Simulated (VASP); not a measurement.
# AlCdGaS4 (P1) in VASP: single point with LDA

Aim: the single point of AlCdGaS4 with LDA.

Everything below comes from runs of VASP 6.6.1. Logs are shortened: lines on timing, memory, paths and dates and some standing lists are left out, and cuts for length are marked.

## (1) The cell of the first run

The typed cell holds 7 atoms: a = 3.821 Å, b = 3.835 Å, c = 12.291 Å, α = 89.94°, β = 90.95°, γ = 119.90°.

## (2) Single point, LDA

Input file INCAR:

```
PREC     = Accurate       # precision mode
ENCUT    = 500            # plane-wave cutoff, eV
EDIFF    = 1E-6           # SCF threshold, eV
ISMEAR   = 0              # smearing method
SIGMA    = 0.0396         # smearing width, eV
LREAL    = False          # projectors in reciprocal space
LASPH    = True           # aspherical terms in the spheres
NELM     = 120            # most SCF steps
ALGO     = Normal         # electronic algorithm
ISIF     = 2              # what is computed and relaxed
LWAVE    = False          # write WAVECAR
LCHARG   = False          # write CHGCAR
NBANDS   = 35             # bands
GGA_COMPAT= False
```

Input file KPOINTS:

```
Automatic mesh
0
Gamma
  5 5 2
  0 0.5 0.5
```

Input file POSCAR:

```
AlCdGaS4
1.0
    3.8211003700     -0.0007879100     -0.0316213600
   -1.9112328100      3.3245997200      0.0019920300
   -0.1027798100     -0.0518639400     12.2904044500
S Ga Al Cd
4 1 1 1
Direct
    0.0036370000      0.0063610000      0.3374840000
    0.3381570000      0.6568520000      0.1053880000
    0.6673180000      0.3185680000      0.9217900000
    0.3357160000      0.6783140000      0.6094200000
    0.3443760000      0.6652910000      0.2823030000
    0.3378580000      0.6718490000      0.8030920000
    0.0084630000      0.0010380000      0.5402420000
```

Potentials or basis: VASP PAW LDA potentials, release 64 (S, Ga_d, Al, Cd).

On the command line:

```
cat potpaw_LDA.64/S/POTCAR potpaw_LDA.64/Ga_d/POTCAR potpaw_LDA.64/Al/POTCAR potpaw_LDA.64/Cd/POTCAR > POTCAR
mpirun -np 1 vasp_std > vasp.out
```

OUTCAR:

```text
PREC = Accurate
   ENCUT = 500
   EDIFF = 1E-6
   ISMEAR = 0
   LREAL = False
   LASPH = True
   NELM = 120
   ISIF = 2

 ion  position               nearest neighbor table
   1  0.004  0.006  0.337-   5 2.28   5 2.30   5 2.37   7 2.49
   2  0.338  0.657  0.105-   5 2.17
   3  0.667  0.319  0.922-   6 2.59   6 2.68   6 2.68
   4  0.336  0.678  0.609-   7 2.31   6 2.38   7 2.40   7 2.40
   5  0.344  0.665  0.282-   2 2.17   1 2.28   1 2.30   1 2.37
   6  0.338  0.672  0.803-   4 2.38   3 2.59   3 2.68   3 2.68
   7  0.008  0.001  0.540-   4 2.31   4 2.40   4 2.40   1 2.49

  LATTYP: Found a triclinic cell.
 ALAT       =     3.8212312896
 B/A-ratio  =     1.0035538452
 C/A-ratio  =     3.2164877469
 COS(alpha) =     0.0010288269
 COS(beta)  =     0.0166358952
 COS(gamma) =     0.4985562900

  Lattice vectors:

 A1 = (   3.8211003700,  -0.0007879100,  -0.0316213600)
 A2 = (   1.9112328100,  -3.3245997200,  -0.0019920300)
 A3 = (   0.1027798100,   0.0518639400, -12.2904044500)

Analysis of symmetry for initial positions (statically):
=====================================================================
 Subroutine PRICEL returns:
 Original cell was already a primitive cell.

 Routine SETGRP: Setting up the symmetry group for a
 triclinic supercell.

 Subroutine GETGRP returns: Found  1 space group operations
 (whereof  1 operations were pure point group operations)
 out of a pool of  2 trial point group operations.

The static configuration has the point symmetry C_1 .

Analysis of symmetry for dynamics (positions and initial velocities):
=====================================================================
 Subroutine PRICEL returns:
 Original cell was already a primitive cell.

 Routine SETGRP: Setting up the symmetry group for a
 triclinic supercell.

 Subroutine GETGRP returns: Found  1 space group operations
 (whereof  1 operations were pure point group operations)
 out of a pool of  2 trial point group operations.

The dynamic configuration has the point symmetry C_1 .

 Subroutine INISYM returns: Found  1 space group operations
 (whereof  1 operations are pure point group operations),
 and found     1 'primitive' translations

----------------------------------------------------------------------------------------

                                     Primitive cell

  volume of cell :     156.1007

  direct lattice vectors                    reciprocal lattice vectors
     3.821100370 -0.000787910 -0.031621360     0.261759118  0.150477360  0.002823984
    -1.911232810  3.324599720  0.001992030     0.000072541  0.300829031  0.001270067
    -0.102779810 -0.051863940 12.290404450     0.000673455  0.000338397  0.081371347

  length of vectors
     3.821231290  3.834811354 12.290943621     0.301942455  0.300831721  0.081374838

  position of ions in fractional coordinates (direct lattice)
     0.003637000  0.006361000  0.337484000
     0.338157000  0.656852000  0.105388000
     0.667318000  0.318568000  0.921790000
     0.335716000  0.678314000  0.609420000
     0.344376000  0.665291000  0.282303000
     0.337858000  0.671849000  0.803092000
     0.008463000  0.001038000  0.540242000

  ion indices of the primitive-cell ions
   primitive index   ion index
                 1           1
                 2           2
                 3           3
                 4           4
                 5           5
                 6           6
                 7           7

----------------------------------------------------------------------------------------

 KPOINTS: Automatic mesh

Automatic generation of k-mesh.
 Grid dimensions read from file:
 generate k-points for:    5    5    2

 Generating k-lattice:

  Cartesian coordinates                     Fractional coordinates (reciprocal lattice)
     0.052351824  0.030095472  0.000564797     0.200000000  0.000000000 -0.000000000
     0.000014508  0.060165806  0.000254013    -0.000000000  0.200000000  0.000000000
     0.000336728  0.000169199  0.040685674     0.000000000  0.000000000  0.500000000

  Length of vectors
     0.060388491  0.060166344  0.040687419

  Shift w.r.t. Gamma in fractional coordinates (k-lattice)
     0.000000000  0.500000000  0.500000000

 Subroutine IBZKPT returns following result:
 ===========================================

 Found     25 irreducible k-points:

 Following reciprocal coordinates:
            Coordinates               Weight
  0.000000  0.100000  0.250000      2.000000
  0.200000  0.100000  0.250000      2.000000
  0.400000  0.100000  0.250000      2.000000
 -0.400000  0.100000  0.250000      2.000000
 -0.200000  0.100000  0.250000      2.000000
  0.000000  0.300000  0.250000      2.000000
[... 16 lines left out ...]
  0.400000 -0.100000  0.250000      2.000000
 -0.400000 -0.100000  0.250000      2.000000
   k-points           NKPTS =     25   k-points in BZ     NKDIM =     25   number of bands    NBANDS=     35
   number of dos      NEDOS =    301   number of ions     NIONS =      7
   total plane-waves  NPLWV =  70560
   dimension x,y,z NGX =    28 NGY =   28 NGZ =   90
   dimension x,y,z NGXF=    56 NGYF=   56 NGZF=  180
   ions per type =               4   1   1   1
   NGX,Y,Z   is equivalent  to a cutoff of  12.18, 12.14, 12.17 a.u.
   NGXF,Y,Z  is equivalent  to a cutoff of  24.36, 24.28, 24.35 a.u.
 SYSTEM =  unknown system
   PREC   = accura    normal or accurate (medium, high low for compatibility)
   ISTART =      0    job   : 0-new  1-cont  2-samecut
   ICHARG =      2    charge: 1-file 2-atom 10-const
   ISPIN  =      1    spin polarized calculation?
   LNONCOLLINEAR =      F non collinear calculations
   LSORBIT =      F    spin-orbit coupling
   LASPH  =      T    aspherical Exc in radial PAW
   ENCUT  =  500.0 eV  36.75 Ry    6.06 a.u.   6.97  6.99 22.41*2*pi/ulx,y,z
   NELM   =    120;   NELMIN=  2; NELMDL= -5     # of ELM steps
   EDIFF  = 0.1E-05   stopping-criterion for ELM
   LREAL  =      F    real-space projection
   EDIFFG = 0.1E-04   stopping-criterion for IOM
   NSW    =      0    number of steps for IOM
   IBRION =     -1    ionic relax: 0-MD 1-quasi-New 2-CG
   NFREE  =      0    steps in history (QN), initial steepest desc. (CG)
   ISIF   =      2    stress and relaxation
   ISYM   =      2    0-nonsym 1-usesym 2-fastsym
   POTIM  = 0.5000    time-step for ionic-motion
   TEBEG  =    0.0;   TEEND  =   0.0 temperature during run
   PSTRESS=    0.0 pullay stress
   NELECT =      52.0000    total number of electrons
   NUPDOWN=      -1.0000    fix difference up-down
   EMIN   =  10.00;   EMAX   =-10.00  energy-range for DOS
   EFERMI =   0.00;   METHOD = LEGACY
   ISMEAR =     0;   SIGMA  =   0.04  broadening in eV -4-tet -1-fermi 0-gaus
   EFERMI_NEDOS =   21; number of points for ismear=-14 and -15
   IALGO  =     38    algorithm
   IMIX   =      4    mixing-type and parameters
     AMIX     =   0.40;   BMIX     =  1.00
     AMIX_MAG =   1.60;   BMIX_MAG =  1.00
  volume/ion in A,a.u.               =      22.30       150.49
  Fermi-wavevector in a.u.,A,eV,Ry     =   1.134857  2.144568 17.522938  1.287900
  Thomas-Fermi vector in A             =   2.271561
   LORBIT       =      0    0 simple, 1 ext, 2 COOP (PROOUT), +10 PAW based schemes
   GGA     = CA    functional components
   LHFCALC =     F    Hartree Fock is set to
   AEXX    =    0.0000 exact exchange contribution
   IVDW    =     0    specifies the selected vdW correction
   LEPSILON=     F    determine dielectric tensor
   LRPA    =     F    only Hartree local field effects (RPA)
 non-spin polarized calculation
 Gauss-broadening in eV      SIGMA  =   0.04
  energy-cutoff  :      500.00
  volume of cell :      156.10
 maximum number of plane-waves:      3981
   NGX = 13   NGY = 13   NGZ = 45

 number of electron      52.0000002 magnetization

 Free energy of the ion-electron system (eV)
  ---------------------------------------------------
  ext. energy  EPLUGINS =         0.00000000
  ---------------------------------------------------
  free energy    TOTEN  =       -29.38552800 eV

  energy without entropy =      -29.38518197  energy(sigma->0) =      -29.38535499

 E-fermi :   4.4132     XC(G=0):  -9.6730

 val. band max:        4.3594694252   @ k =   0.2000  -0.1000   0.2500
 cond. band min:       4.4735667309   @ k =   0.0000   0.1000   0.2500
 fundamental gap:      0.1140973057
 Fermi energy:         4.4132042541

 k-point     1 :       0.0000    0.1000    0.2500
  band No.  band energies     occupation
      1     -12.0304      2.00000
      2     -11.7070      2.00000
      3     -11.6902      2.00000
      4     -11.5360      2.00000
      5     -11.5297      2.00000
      6     -11.4920      2.00000
[... 27 lines left out ...]
     34       8.2908      0.00000
     35       8.4005      0.00000

 k-point     2 :       0.2000    0.1000    0.2500
  band No.  band energies     occupation
      1     -12.0611      2.00000
      2     -11.6866      2.00000
      3     -11.6649      2.00000
      4     -11.5532      2.00000
      5     -11.5292      2.00000
      6     -11.2719      2.00000
[... 27 lines left out ...]
     34       8.4843      0.00000
     35       8.9040      0.00000

 k-point     3 :       0.4000    0.1000    0.2500
  band No.  band energies     occupation
      1     -12.0915      2.00000
      2     -11.6708      2.00000
      3     -11.6397      2.00000
      4     -11.5637      2.00000
      5     -11.5315      2.00000
      6     -11.0549      2.00000
[... 27 lines left out ...]
     34       8.8838      0.00000
     35       9.3999      0.00000
[... 723 lines left out ...]
 k-point    23 :       0.4000   -0.1000    0.2500
  band No.  band energies     occupation
      1     -12.0808      2.00000
      2     -11.6786      2.00000
      3     -11.6504      2.00000
      4     -11.5606      2.00000
      5     -11.5298      2.00000
      6     -11.1335      2.00000
[... 27 lines left out ...]
     34       8.5645      0.00000
     35       9.1274      0.00000

 k-point    24 :      -0.4000   -0.1000    0.2500
  band No.  band energies     occupation
      1     -12.0915      2.00000
      2     -11.6708      2.00000
      3     -11.6397      2.00000
      4     -11.5637      2.00000
      5     -11.5315      2.00000
      6     -11.0549      2.00000
[... 27 lines left out ...]
     34       8.6865      0.00000
     35       9.4548      0.00000

 [... further k-points ...]
[... 5 lines left out ...]
  --------------------------------------------------------------------------------------
  -------------------------------------------------------------------------------------
  Total        2.3686561      1.5929484     -6.1725974     -0.5308122     -0.2543746      0.6914081
  in kB       24.3112767     16.3496124    -63.3539521     -5.4481203     -2.6108350      7.0964354
  external PRESSURE =      -7.5643543 kB  Pullay stress =       0.0000000 kB

 VOLUME and BASIS-vectors are now :
 -----------------------------------------------------------------------------
  energy-cutoff  :      500.00
  volume of cell :      156.10
      direct lattice vectors                 reciprocal lattice vectors
     3.821100370 -0.000787910 -0.031621360     0.261759118  0.150477360  0.002823984
    -1.911232810  3.324599720  0.001992030     0.000072541  0.300829031  0.001270067
    -0.102779810 -0.051863940 12.290404450     0.000673455  0.000338397  0.081371347

 POSITION                                       TOTAL-FORCE (eV/Angst)
 -----------------------------------------------------------------------------------
     -0.03295      0.00364      4.14771         0.245575     -0.167808      1.353362
      0.02590      2.17804      1.28588         0.017125      0.015115      0.580791
      1.84629      1.01078     11.30871        -0.002285      0.056273     -3.069665
     -0.07625      2.22325      7.48075         0.645831     -0.401806      1.750723
      0.01535      2.19691      3.46005        -0.304445      0.162533     -2.506528
     -0.07561      2.19171      9.86098         0.025763     -0.037937      2.926801
     -0.02517     -0.02457      6.63953        -0.627563      0.373631     -1.035484
 -----------------------------------------------------------------------------------
    total drift:                               -0.000230     -0.000868      0.001071

  FREE ENERGIE OF THE ION-ELECTRON SYSTEM (eV)
  ---------------------------------------------------
  free  energy   TOTEN  =       -29.3855280031 eV

  energy  without entropy=      -29.3851819706  energy(sigma->0) =      -29.38535499
```

Run time: 1.9 min. Hardware: 1 thread of Intel Xeon (Emerald Rapids), shared host; peak memory 0.29 GiB.

Results:

```
Free energy            : -29.3855 eV
Pressure               : -0.8 GPa
Largest force          : 3.070 eV/Å
Band gap on the k mesh : 0.11 eV (least direct gap 0.17 eV)
```

Forces in eV/Å, atoms in the order of the input:
```
S    0.246 -0.168  1.353
S    0.017  0.015  0.581
S   -0.002  0.056 -3.070
S    0.646 -0.402  1.751
Ga  -0.304  0.163 -2.507
Al   0.026 -0.038  2.927
Cd  -0.628  0.374 -1.035
```

Caveat: the stress differs along the axes, from -6 to 2 GPa; semilocal functionals underestimate gaps, and a narrow one can read as zero; a shifted mesh leaves out Γ, where band edges can lie; forces of over 1 eV/Å act on the atoms, so gaps and moduli don't describe the material at rest. A k mesh can miss the band edges.
